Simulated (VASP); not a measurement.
# BaSm3O (P4/mmm) in VASP: relaxation of cell and atoms with PBE

Aim: the relaxation of cell and atoms of BaSm3O with PBE.

Program: VASP 6.6.1. These are calculated values, not measurements. Logs are shortened: lines on timing, memory, paths and dates and some standing lists are left out, and cuts for length are marked.

**1. The cell of the first run**

It takes space group P4/mmm (No. 123, tetragonal). Conventional cell: a = 5.118 Å, b = 5.118 Å, c = 5.258 Å, α = 90.00°, β = 90.00°, γ = 90.00°. Within 4.8 Å of Ba (site symmetry 4/mmm) lie 12 Sm at 3.62 to 3.67 Å and 8 O at 4.47 Å. Sm (site symmetry mmm) has 2 O at 2.56 Å within 3.4 Å. Within 3.7 Å of Sm (site symmetry 4/mmm) lie 2 O at 2.63 Å and 4 Ba at 3.62 Å and 8 Sm at 3.67 Å. Within 3.4 Å of O (site symmetry 4/mmm) lie 6 Sm at 2.56 to 2.63 Å.

The cell was generated, and may not be a known phase.

**2. Relaxation of cell and atoms, PBE**

INCAR

```
SYSTEM = BaSm3O
PREC = Accurate
ENCUT = 600
EDIFF = 1E-7
ISMEAR = 0
SIGMA = 0.1
LREAL = .False.
LASPH = .True.
NELM = 200
ALGO = Normal
ISIF = 3
LWAVE = .False.
LCHARG = .False.
GGA = PE
IBRION = 2
NSW = 100
EDIFFG = -0.01
GGA_COMPAT = .False.
NELMIN = 4
LMAXMIX = 6
```

KPOINTS

```
Automatic mesh
0
Gamma
  8 8 8
  0 0 0
```

POSCAR

```
BaSm3O
1.0
    5.1183502549      0.0000000000      0.0000000000
    0.0000000000      5.1183502549      0.0000000000
    0.0000000000      0.0000000000      5.2582586735
Ba Sm O
1 3 1
Direct
    0.5000000000      0.5000000000      0.0000000000
    0.5000000000      0.0000000000      0.5000000000
    0.0000000000      0.5000000000      0.5000000000
    0.0000000000      0.0000000000      0.0000000000
    0.0000000000      0.0000000000      0.5000000000
```

Potentials or basis: VASP PAW PBE potentials, release 64 (Ba_sv, Sm_3, O), 4f in core.

Started as:

```sh
$ cat potpaw_PBE.64/Ba_sv/POTCAR potpaw_PBE.64/Sm_3/POTCAR potpaw_PBE.64/O/POTCAR > POTCAR
$ mpirun -np 1 vasp_std > vasp.out
```

OUTCAR:

```text
SYSTEM = BaSm3O
   PREC = Accurate
   ENCUT = 600
   EDIFF = 1E-7
   ISMEAR = 0
   LREAL = .False.
   LASPH = .True.
   NELM = 200
   ISIF = 3
   GGA = PE
   IBRION = 2
   NSW = 100
   EDIFFG = -0.01
   NELMIN = 4

 ion  position               nearest neighbor table
   1  0.500  0.500  0.000-   4 3.62   4 3.62   4 3.62   4 3.62   3 3.67   2 3.67   3 3.67   2 3.67
                             3 3.67   2 3.67   3 3.67   2 3.67
   2  0.500  0.000  0.500-   5 2.56   5 2.56   3 3.62   3 3.62   3 3.62   3 3.62   1 3.67   4 3.67
                             1 3.67   1 3.67   4 3.67   1 3.67   4 3.67   4 3.67
   3  0.000  0.500  0.500-   5 2.56   5 2.56   2 3.62   2 3.62   2 3.62   2 3.62   4 3.67   4 3.67
                             1 3.67   4 3.67   1 3.67   1 3.67   1 3.67   4 3.67
   4  0.000  0.000  0.000-   5 2.63   5 2.63   1 3.62   1 3.62   1 3.62   1 3.62   3 3.67   2 3.67
                             3 3.67   3 3.67   2 3.67   2 3.67   2 3.67   3 3.67
   5  0.000  0.000  0.500-   2 2.56   3 2.56   3 2.56   2 2.56   4 2.63   4 2.63

  LATTYP: Found a simple tetragonal cell.
 ALAT       =     5.1183502549
 C/A-ratio  =     1.0273346707

  Lattice vectors:

 A1 = (   5.1183502549,   0.0000000000,   0.0000000000)
 A2 = (   0.0000000000,   5.1183502549,   0.0000000000)
 A3 = (   0.0000000000,   0.0000000000,   5.2582586735)

Analysis of symmetry for initial positions (statically):
=====================================================================
 Subroutine PRICEL returns:
 Original cell was already a primitive cell.

 Routine SETGRP: Setting up the symmetry group for a
 simple tetragonal supercell.

 Subroutine GETGRP returns: Found 16 space group operations
 (whereof 16 operations were pure point group operations)
 out of a pool of 16 trial point group operations.

The static configuration has the point symmetry D_4h.

Analysis of symmetry for dynamics (positions and initial velocities):
=====================================================================
 Subroutine PRICEL returns:
 Original cell was already a primitive cell.

 Routine SETGRP: Setting up the symmetry group for a
 simple tetragonal supercell.

 Subroutine GETGRP returns: Found 16 space group operations
 (whereof 16 operations were pure point group operations)
 out of a pool of 16 trial point group operations.

The dynamic configuration has the point symmetry D_4h.

 Subroutine INISYM returns: Found 16 space group operations
 (whereof 16 operations are pure point group operations),
 and found     1 'primitive' translations

----------------------------------------------------------------------------------------

                                     Primitive cell

  volume of cell :     137.7533

  direct lattice vectors                    reciprocal lattice vectors
     5.118350255  0.000000000  0.000000000     0.195375453  0.000000000  0.000000000
     0.000000000  5.118350255  0.000000000     0.000000000  0.195375453  0.000000000
     0.000000000  0.000000000  5.258258674     0.000000000  0.000000000  0.190177027

  length of vectors
     5.118350255  5.118350255  5.258258674     0.195375453  0.195375453  0.190177027

  position of ions in fractional coordinates (direct lattice)
     0.500000000  0.500000000  0.000000000
     0.500000000  0.000000000  0.500000000
     0.000000000  0.500000000  0.500000000
     0.000000000  0.000000000  0.000000000
     0.000000000  0.000000000  0.500000000

  ion indices of the primitive-cell ions
   primitive index   ion index
                 1           1
                 2           2
                 3           3
                 4           4
                 5           5

----------------------------------------------------------------------------------------

 KPOINTS: Automatic mesh

Automatic generation of k-mesh.
 Grid dimensions read from file:
 generate k-points for:    8    8    8

 Generating k-lattice:

  Cartesian coordinates                     Fractional coordinates (reciprocal lattice)
     0.024421932  0.000000000  0.000000000     0.125000000  0.000000000  0.000000000
     0.000000000  0.024421932  0.000000000     0.000000000  0.125000000  0.000000000
     0.000000000  0.000000000  0.023772128     0.000000000  0.000000000  0.125000000

  Length of vectors
     0.024421932  0.024421932  0.023772128

  Shift w.r.t. Gamma in fractional coordinates (k-lattice)
     0.000000000  0.000000000  0.000000000

 Subroutine IBZKPT returns following result:
 ===========================================

 Found     75 irreducible k-points:

 Following reciprocal coordinates:
            Coordinates               Weight
  0.000000  0.000000  0.000000      1.000000
  0.125000  0.000000  0.000000      4.000000
  0.250000  0.000000  0.000000      4.000000
  0.375000  0.000000  0.000000      4.000000
  0.500000  0.000000  0.000000      2.000000
  0.125000  0.125000  0.000000      4.000000
[... 16 lines left out ...]
  0.375000  0.125000  0.125000     16.000000
  0.500000  0.125000  0.125000      8.000000
 [... further k-points ...]
   k-points           NKPTS =     75   k-points in BZ     NKDIM =     75   number of bands    NBANDS=     29
   number of dos      NEDOS =    301   number of ions     NIONS =      5
   total plane-waves  NPLWV =  74088
   dimension x,y,z NGX =    42 NGY =   42 NGZ =   42
   dimension x,y,z NGXF=    84 NGYF=   84 NGZF=   84
   ions per type =               1   3   1
   NGX,Y,Z   is equivalent  to a cutoff of  13.64, 13.64, 13.28 a.u.
   NGXF,Y,Z  is equivalent  to a cutoff of  27.28, 27.28, 26.56 a.u.
 SYSTEM =  BaSm3O
   PREC   = accura    normal or accurate (medium, high low for compatibility)
   ISTART =      0    job   : 0-new  1-cont  2-samecut
   ICHARG =      2    charge: 1-file 2-atom 10-const
   ISPIN  =      1    spin polarized calculation?
   LNONCOLLINEAR =      F non collinear calculations
   LSORBIT =      F    spin-orbit coupling
   LASPH  =      T    aspherical Exc in radial PAW
   ENCUT  =  600.0 eV  44.10 Ry    6.64 a.u.  10.22 10.22 10.50*2*pi/ulx,y,z
   NELM   =    200;   NELMIN=  4; NELMDL= -5     # of ELM steps
   EDIFF  = 0.1E-06   stopping-criterion for ELM
   LREAL  =      F    real-space projection
   EDIFFG = -.1E-01   stopping-criterion for IOM
   NSW    =    100    number of steps for IOM
   IBRION =      2    ionic relax: 0-MD 1-quasi-New 2-CG
   NFREE  =      1    steps in history (QN), initial steepest desc. (CG)
   ISIF   =      3    stress and relaxation
   ISYM   =      2    0-nonsym 1-usesym 2-fastsym
   POTIM  = 0.5000    time-step for ionic-motion
   TEBEG  =    0.0;   TEEND  =   0.0 temperature during run
   PSTRESS=    0.0 pullay stress
   NELECT =      49.0000    total number of electrons
   NUPDOWN=      -1.0000    fix difference up-down
   EMIN   =  10.00;   EMAX   =-10.00  energy-range for DOS
   EFERMI =   0.00;   METHOD = LEGACY
   ISMEAR =     0;   SIGMA  =   0.10  broadening in eV -4-tet -1-fermi 0-gaus
   EFERMI_NEDOS =   21; number of points for ismear=-14 and -15
   IALGO  =     38    algorithm
   IMIX   =      4    mixing-type and parameters
     AMIX     =   0.40;   BMIX     =  1.00
     AMIX_MAG =   1.60;   BMIX_MAG =  1.00
  volume/ion in A,a.u.               =      27.55       185.92
  Fermi-wavevector in a.u.,A,eV,Ry     =   1.159951  2.191989 18.306444  1.345486
  Thomas-Fermi vector in A             =   2.296538
   LORBIT       =      0    0 simple, 1 ext, 2 COOP (PROOUT), +10 PAW based schemes
   GGA     = PE    functional components
   LHFCALC =     F    Hartree Fock is set to
   AEXX    =    0.0000 exact exchange contribution
   IVDW    =     0    specifies the selected vdW correction
   LEPSILON=     F    determine dielectric tensor
   LRPA    =     F    only Hartree local field effects (RPA)
 conjugate gradient relaxation of ions
 non-spin polarized calculation
 Gauss-broadening in eV      SIGMA  =   0.10
  energy-cutoff  :      600.00
  volume of cell :      137.75
 maximum number of plane-waves:      4632
 NGX is ok and might be reduce to    42
   NGX = 21   NGY = 21   NGZ = 21

--------------------------------------- Ionic step        1  -------------------------------------------

 number of electron      48.9999995 magnetization

 Free energy of the ion-electron system (eV)
  ---------------------------------------------------
  ext. energy  EPLUGINS =         0.00000000
  ---------------------------------------------------
  free energy    TOTEN  =       -25.01956971 eV

  energy without entropy =      -24.98963697  energy(sigma->0) =      -25.00460334

------------------------ aborting loop because EDIFF is reached ----------------------------------------

  FORCE on cell =-STRESS in cart. coord.  units (eV):
  Direction    XX          YY          ZZ          XY          YZ          ZX
  --------------------------------------------------------------------------------------
  -------------------------------------------------------------------------------------
  Total        0.4195858      0.4195858      0.1750068      0.0000000      0.0000000      0.0000000
  in kB        4.8801078      4.8801078      2.0354644      0.0000000      0.0000000      0.0000000
  external PRESSURE =       3.9318933 kB  Pullay stress =       0.0000000 kB
[... 180 lines left out ...]
  energy  without entropy=      -24.9915044806  energy(sigma->0) =      -25.00686245

--------------------------------------- Ionic step        6  -------------------------------------------

 number of electron      48.9999991 magnetization

 Free energy of the ion-electron system (eV)
  ---------------------------------------------------
  ext. energy  EPLUGINS =         0.00000000
  ---------------------------------------------------
  free energy    TOTEN  =       -25.02283858 eV

  energy without entropy =      -24.99172058  energy(sigma->0) =      -25.00727958

 E-fermi :   3.6936     XC(G=0):  -9.9279

 val. band max:        3.6903618818   @ k =   0.3750   0.1250   0.0000
 cond. band min:       3.6944600492   @ k =   0.3750   0.3750   0.0000
 fundamental gap:      0.0040981673
 Fermi energy:         3.6936336354

 k-point     1 :       0.0000    0.0000    0.0000
  band No.  band energies     occupation
      1     -37.6368      2.00000
      2     -37.5537      2.00000
      3     -37.5469      2.00000
      4     -23.7720      2.00000
      5     -17.3470      2.00000
      6     -17.3470      2.00000
[... 757 lines left out ...]
     28       4.4248      0.00000
     29       4.6859      0.00000

 [... further k-points ...]

------------------------ aborting loop because EDIFF is reached ----------------------------------------

  FORCE on cell =-STRESS in cart. coord.  units (eV):
  Direction    XX          YY          ZZ          XY          YZ          ZX
  --------------------------------------------------------------------------------------
  -------------------------------------------------------------------------------------
  Total        0.0329243      0.0329243      0.0037991      0.0000000      0.0000000      0.0000000
  in kB        0.3799927      0.3799927      0.0438467      0.0000000      0.0000000      0.0000000
  external PRESSURE =       0.2679440 kB  Pullay stress =       0.0000000 kB
[... 20 lines left out ...]
  FREE ENERGIE OF THE ION-ELECTRON SYSTEM (eV)
  ---------------------------------------------------
  free  energy   TOTEN  =       -25.0228385818 eV

  energy  without entropy=      -24.9917205844  energy(sigma->0) =      -25.00727958

 reached required accuracy - stopping structural energy minimisation
```

It took 9.4 min on 1 thread of Intel Xeon 6975P-C (Granite Rapids), shared host; peak memory 0.53 GiB.

What came out:

```
Free energy                           : -25.0228 eV
Relaxed volume                        : 27.76 Å³/atom
Relaxed cell                          : a = 5.170 Å, b = 5.170 Å, c = 5.194 Å, α = 90.00°, β = 90.00°, γ = 90.00°
Space group after relaxing (to 0.1 Å) : Pm-3m (No. 221)
Energy gained by relaxing             : 0.7 meV/atom
Ionic steps                           : 6
Pressure after relaxing               : 0.0 GPa
Band gap on the k mesh                : zero (an odd number of electrons rules out a gap without spin polarisation)
```

The path:
```csv
step,energy change (eV),largest force (eV/Å),pressure (GPa),volume (Å³)
1,0.0000,0.0000,0.39,137.75
2,-0.0018,0.0000,-0.03,139.11
3,-0.0018,0.0000,-0.04,139.11
4,-0.0021,0.0000,-0.03,139.09
5,-0.0027,0.0000,-0.02,139.00
6,-0.0033,0.0000,0.03,138.82
```

Final structure:
```cif
data_structure
_symmetry_space_group_name_H-M 'P 1'
_symmetry_Int_Tables_number 1
_cell_length_a 5.1700
_cell_length_b 5.1700
_cell_length_c 5.1936
_cell_angle_alpha 90.000
_cell_angle_beta 90.000
_cell_angle_gamma 90.000
_cell_volume 138.82
loop_
_atom_site_label
_atom_site_type_symbol
_atom_site_fract_x
_atom_site_fract_y
_atom_site_fract_z
_atom_site_occupancy
Ba1 Ba 0.50000 0.50000 0.00000 1
Sm1 Sm 0.50000 0.00000 0.50000 1
Sm2 Sm 0.00000 0.50000 0.50000 1
Sm3 Sm 0.00000 0.00000 0.00000 1
O1 O 0.00000 0.00000 0.50000 1
```

Levels at points of the mesh, in eV from the Fermi level:
| k point | band 20 | band 21 | band 22 | band 23 | band 24 | band 25 | band 26 | band 27 | band 28 | band 29 |
| --- | --- | --- | --- | --- | --- | --- | --- | --- | --- | --- |
| (0.00, 0.00, 0.00) | -3.74 | -3.44 | -2.08 | -2.08 | -1.32 | -1.32 | -1.31 | 1.57 | 1.60 | 1.60 |
| (0.50, 0.00, 0.00) | -3.93 | -1.78 | -1.35 | -0.85 | -0.43 | 0.04 | 0.51 | 0.54 | 1.17 | 1.18 |
| (0.50, 0.50, 0.00) | -4.13 | -0.53 | -0.29 | -0.06 | -0.06 | 0.35 | 0.35 | 0.67 | 0.67 | 0.76 |
| (0.00, 0.00, 0.50) | -3.93 | -1.78 | -1.37 | -0.87 | -0.44 | 0.04 | 0.52 | 0.52 | 1.14 | 1.17 |
| (0.50, 0.00, 0.50) | -4.11 | -0.54 | -0.30 | -0.08 | -0.05 | 0.38 | 0.38 | 0.65 | 0.68 | 0.76 |
| (0.50, 0.50, 0.50) | -5.39 | -1.31 | -1.12 | -1.12 | -1.09 | 1.08 | 1.08 | 1.12 | 1.77 | 1.83 |

Caveat: spin-orbit coupling is left out, which moves the levels of the heavy elements; the 4f electrons are frozen in the core, so they carry no moment and show no levels; an odd number of electrons without spin polarisation forces a metal; a magnetic or distorted state may lie lower; the run has no spin polarisation. With open d or f shells a metallic result of PBE can be an artefact of self-interaction; +U or a hybrid may open a gap.
